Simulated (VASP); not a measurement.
# Co (Pm-3m) in VASP: a series of runs, part 2 of 2

VASP 6.6.1.

### Step 3. Single point, HSE06

POSCAR

```
Co
1.0
    2.2848713209      0.0000000000      0.0000000000
    0.0000000000      2.2848713209      0.0000000000
    0.0000000000      0.0000000000      2.2848713209
Co
1
Direct
    0.0000000000      0.0000000000      0.0000000000
```

INCAR.step1

```
ALGO     = Normal         # electronic algorithm
EDIFF    = 1E-5           # SCF threshold, eV
ENCUT    = 520            # plane-wave cutoff, eV
GGA      = PE             # functional
ISIF     = 2              # what is computed and relaxed
ISMEAR   = -1             # smearing method
LASPH    = True           # aspherical terms in the spheres
LREAL    = False          # projectors in reciprocal space
LWAVE    = True           # write WAVECAR
NBANDS   = 10             # bands
NELM     = 60             # most SCF steps
PREC     = Accurate       # precision mode
SIGMA    = 0.1            # smearing width, eV
```

INCAR.step2

```
ALGO     = Normal         # electronic algorithm
EDIFF    = 1E-7           # SCF threshold, eV
ENCUT    = 520            # plane-wave cutoff, eV
GGA      = PE             # functional
HFSCREEN = 0.2079         # screening, 1/A
ISIF     = 2              # what is computed and relaxed
ISMEAR   = -1             # smearing method
ISTART   = 1            
LASPH    = True           # aspherical terms in the spheres
LCHARG   = True           # write CHGCAR
LELF     = True           # ELF
LHFCALC  = True           # exact exchange
LREAL    = False          # projectors in reciprocal space
LVHAR    = True         
LWAVE    = False          # write WAVECAR
NBANDS   = 10             # bands
NELM     = 60             # most SCF steps
PREC     = Accurate       # precision mode
PRECFOCK = Normal       
SIGMA    = 0.1            # smearing width, eV
```

KPOINTS

```
k-points
0
Gamma
  7 7 7
```

Potentials or basis: VASP PAW PBE potentials, release 64 (Co).

The run is started by

```sh
> cat potpaw_PBE.64/Co/POTCAR > POTCAR
> cp INCAR.step1 INCAR
> mpirun -np 1 vasp_std > vasp.out
> cp INCAR.step2 INCAR
> mpirun -np 1 vasp_std > vasp.out
```

OUTCAR:

```text
EDIFF = 1E-7
   ENCUT = 520
   GGA = PE
   HFSCREEN = 0.2079
   ISIF = 2
   ISMEAR = -1
   ISTART = 1
   LASPH = True
   LHFCALC = True
   LREAL = False
   NELM = 60
   PREC = Accurate
   PRECFOCK = Normal

 ion  position               nearest neighbor table
   1  0.000  0.000  0.000-

  LATTYP: Found a simple cubic cell.
 ALAT       =     2.2848713209

  Lattice vectors:

 A1 = (   2.2848713209,   0.0000000000,   0.0000000000)
 A2 = (   0.0000000000,   2.2848713209,   0.0000000000)
 A3 = (   0.0000000000,   0.0000000000,   2.2848713209)

Analysis of symmetry for initial positions (statically):
=====================================================================
 Subroutine PRICEL returns:
 Original cell was already a primitive cell.

 Routine SETGRP: Setting up the symmetry group for a
 simple cubic supercell.

 Subroutine GETGRP returns: Found 48 space group operations
 (whereof 48 operations were pure point group operations)
 out of a pool of 48 trial point group operations.

The static configuration has the point symmetry O_h .

Analysis of symmetry for dynamics (positions and initial velocities):
=====================================================================
 Subroutine PRICEL returns:
 Original cell was already a primitive cell.

 Routine SETGRP: Setting up the symmetry group for a
 simple cubic supercell.

 Subroutine GETGRP returns: Found 48 space group operations
 (whereof 48 operations were pure point group operations)
 out of a pool of 48 trial point group operations.

The dynamic configuration has the point symmetry O_h .

 Subroutine INISYM returns: Found 48 space group operations
 (whereof 48 operations are pure point group operations),
 and found     1 'primitive' translations

----------------------------------------------------------------------------------------

                                     Primitive cell

  volume of cell :      11.9285

  direct lattice vectors                    reciprocal lattice vectors
     2.284871321  0.000000000  0.000000000     0.437661408  0.000000000  0.000000000
     0.000000000  2.284871321  0.000000000     0.000000000  0.437661408  0.000000000
     0.000000000  0.000000000  2.284871321     0.000000000  0.000000000  0.437661408

  length of vectors
     2.284871321  2.284871321  2.284871321     0.437661408  0.437661408  0.437661408

  position of ions in fractional coordinates (direct lattice)
     0.000000000  0.000000000  0.000000000

  ion indices of the primitive-cell ions
   primitive index   ion index
                 1           1

----------------------------------------------------------------------------------------

 KPOINTS: k-points

Automatic generation of k-mesh.
 Grid dimensions read from file:
 generate k-points for:    7    7    7

 Generating k-lattice:

[... 22 lines left out ...]
  0.142857  0.142857  0.000000     12.000000
  0.285714  0.142857  0.000000     24.000000
[... 12 lines left out ...]
  0.428571  0.428571  0.285714     24.000000
  0.428571  0.428571  0.428571      8.000000
   k-points           NKPTS =     20   k-points in BZ     NKDIM =    343   number of bands    NBANDS=     10
   number of dos      NEDOS =    301   number of ions     NIONS =      1
   total plane-waves  NPLWV =   5832
   dimension x,y,z NGX =    18 NGY =   18 NGZ =   18
   dimension x,y,z NGXF=    36 NGYF=   36 NGZF=   36
   ions per type =               1
   NGX,Y,Z   is equivalent  to a cutoff of  13.10, 13.10, 13.10 a.u.
   NGXF,Y,Z  is equivalent  to a cutoff of  26.19, 26.19, 26.19 a.u.
 SYSTEM =  unknown system
   PREC   = accura    normal or accurate (medium, high low for compatibility)
   ISTART =      1    job   : 0-new  1-cont  2-samecut
   ICHARG =      0    charge: 1-file 2-atom 10-const
   ISPIN  =      1    spin polarized calculation?
   LNONCOLLINEAR =      F non collinear calculations
   LSORBIT =      F    spin-orbit coupling
   LASPH  =      T    aspherical Exc in radial PAW
   ENCUT  =  520.0 eV  38.22 Ry    6.18 a.u.   4.25  4.25  4.25*2*pi/ulx,y,z
   NELM   =     60;   NELMIN=  2; NELMDL=  0     # of ELM steps
   EDIFF  = 0.1E-06   stopping-criterion for ELM
   LREAL  =      F    real-space projection
   EDIFFG = 0.1E-05   stopping-criterion for IOM
   NSW    =      0    number of steps for IOM
   IBRION =     -1    ionic relax: 0-MD 1-quasi-New 2-CG
   NFREE  =      0    steps in history (QN), initial steepest desc. (CG)
   ISIF   =      2    stress and relaxation
   ISYM   =      3    0-nonsym 1-usesym 2-fastsym
   POTIM  = 0.5000    time-step for ionic-motion
   TEBEG  =    0.0;   TEEND  =   0.0 temperature during run
   PSTRESS=    0.0 pullay stress
   NELECT =       9.0000    total number of electrons
   NUPDOWN=      -1.0000    fix difference up-down
   EMIN   =  10.00;   EMAX   =-10.00  energy-range for DOS
   EFERMI =   0.00;   METHOD = LEGACY
   ISMEAR =    -1;   SIGMA  =   0.10  broadening in eV -4-tet -1-fermi 0-gaus
   EFERMI_NEDOS =   21; number of points for ismear=-14 and -15
   IALGO  =     38    algorithm
   IMIX   =      1    mixing-type and parameters
     AMIX     =   0.40;   BMIX     =  1.00
     AMIX_MAG =   1.60;   BMIX_MAG =  1.00
  volume/ion in A,a.u.               =      11.93        80.50
  Fermi-wavevector in a.u.,A,eV,Ry     =   1.490369  2.816390 30.221273  2.221201
  Thomas-Fermi vector in A             =   2.603160
   LORBIT       =      0    0 simple, 1 ext, 2 COOP (PROOUT), +10 PAW based schemes
   GGA     = PE    functional components
   LHFCALC =     T    Hartree Fock is set to
   PRECFOCK=normal    Normal, Fast or Accurate (Low or Medium for compatibility)
   ENCUT4O =  -1.0   cutoff for four orbital integrals eV
   NKREDX  =     1    reduce k-point grid by
   NKREDY  =     1    reduce k-point grid by
   NKREDZ  =     1    reduce k-point grid by
   AEXX    =    0.2500 exact exchange contribution
   HFSCREEN=    0.2079 screening length (either q_TF or 0.3 A-1)
   HFSCREENC=   0.2079 screening length for correlation (either q_TF or 0.3 A-1)
   ENCUTFOCK=  -1.0 apply spherical cutoff to Coloumb kernel
   IVDW    =     0    specifies the selected vdW correction
   LEPSILON=     F    determine dielectric tensor
   LRPA    =     F    only Hartree local field effects (RPA)
 non-spin polarized calculation
  energy-cutoff  :      520.00
  volume of cell :       11.93
 maximum number of plane-waves:       341
 NGX is ok and might be reduce to    18
  NGX = 14; NGY = 14; NGZ = 14

 number of electron       9.0000005 magnetization

 Free energy of the ion-electron system (eV)
  ---------------------------------------------------
  ext. energy  EPLUGINS =         0.00000000
  ---------------------------------------------------
  free energy    TOTEN  =        -6.98176446 eV

  energy without entropy =       -6.92710818  energy(sigma->0) =       -6.95443632

 E-fermi :   8.3383     XC(G=0): -10.3789

 val. band max:        8.2723209191   @ k =   0.2857   0.2857   0.0000
 cond. band min:       8.3839849352   @ k =   0.1429   0.1429   0.1429
 fundamental gap:      0.1116640161
 Fermi energy:         8.3383440302

 k-point     1 :       0.0000    0.0000    0.0000
  band No.  band energies     occupation
      1      -0.4105      2.00000
      2       3.8506      2.00000
      3       3.8506      2.00000
      4       9.2205      0.00030
      5       9.2205      0.00030
      6       9.2205      0.00030
      7      30.3345      0.00000
      8      30.3345      0.00000
      9      30.3345      0.00000
     10      34.6372      0.00000
[... 235 lines left out ...]
 k-point    20 :       0.4286    0.4286    0.4286
  band No.  band energies     occupation
      1       4.3414      2.00000
      2       4.5942      2.00000
      3       4.5942      2.00000
      4       9.5849      0.00001
      5       9.5850      0.00001
      6      19.5406      0.00000
      7      22.7517      0.00000
      8      22.7517      0.00000
      9      23.3994      0.00000
     10      29.0453      0.00000

------------------------ aborting loop because EDIFF is reached ----------------------------------------

  FORCE on cell =-STRESS in cart. coord.  units (eV):
  Direction    XX          YY          ZZ          XY          YZ          ZX
  --------------------------------------------------------------------------------------
  -------------------------------------------------------------------------------------
  Total       -0.8861026     -0.8861026     -0.8861026     -0.0000000      0.0000000      0.0000000
  in kB     -119.0170971   -119.0170971   -119.0170971     -0.0000000      0.0000000      0.0000000
  external PRESSURE =    -119.0170971 kB  Pullay stress =       0.0000000 kB

 VOLUME and BASIS-vectors are now :
 -----------------------------------------------------------------------------
  energy-cutoff  :      520.00
  volume of cell :       11.93
      direct lattice vectors                 reciprocal lattice vectors
     2.284871321  0.000000000  0.000000000     0.437661408  0.000000000  0.000000000
     0.000000000  2.284871321  0.000000000     0.000000000  0.437661408  0.000000000
     0.000000000  0.000000000  2.284871321     0.000000000  0.000000000  0.437661408

 POSITION                                       TOTAL-FORCE (eV/Angst)
 -----------------------------------------------------------------------------------
      0.00000      0.00000      0.00000         0.000000      0.000000      0.000000
 -----------------------------------------------------------------------------------
    total drift:                                0.000051      0.000001     -0.000000

  FREE ENERGIE OF THE ION-ELECTRON SYSTEM (eV)
  ---------------------------------------------------
  free  energy   TOTEN  =        -6.9817644553 eV

  energy  without entropy=       -6.9271081774  energy(sigma->0) =       -6.95443632
```

Wall time 14 min (1 thread of Intel Xeon 8259CL, shared host); peak memory 0.23 GiB.

What came out:

| Quantity | Value |
| --- | --- |
| Free energy | -6.9818 eV |
| Pressure | -11.9 GPa |
| Band gap on the k mesh | zero (an odd number of electrons rules out a gap without spin polarisation) |

Levels at points of the mesh, in eV from the Fermi level:
| k point | band 1 | band 2 | band 3 | band 4 | band 5 | band 6 | band 7 | band 8 | band 9 |
| --- | --- | --- | --- | --- | --- | --- | --- | --- | --- |
| (0.00, 0.00, 0.00) | -8.75 | -4.49 | -4.49 | 0.88 | 0.88 | 0.88 | 22.00 | 22.00 | 22.00 |

Caveat: the k points lie up to 0.39 Å⁻¹ apart, too coarse for converged energies and pressures of a metal; the PAW data sets were made with another functional, which shifts forces and pressure a little; the run has no spin polarisation.
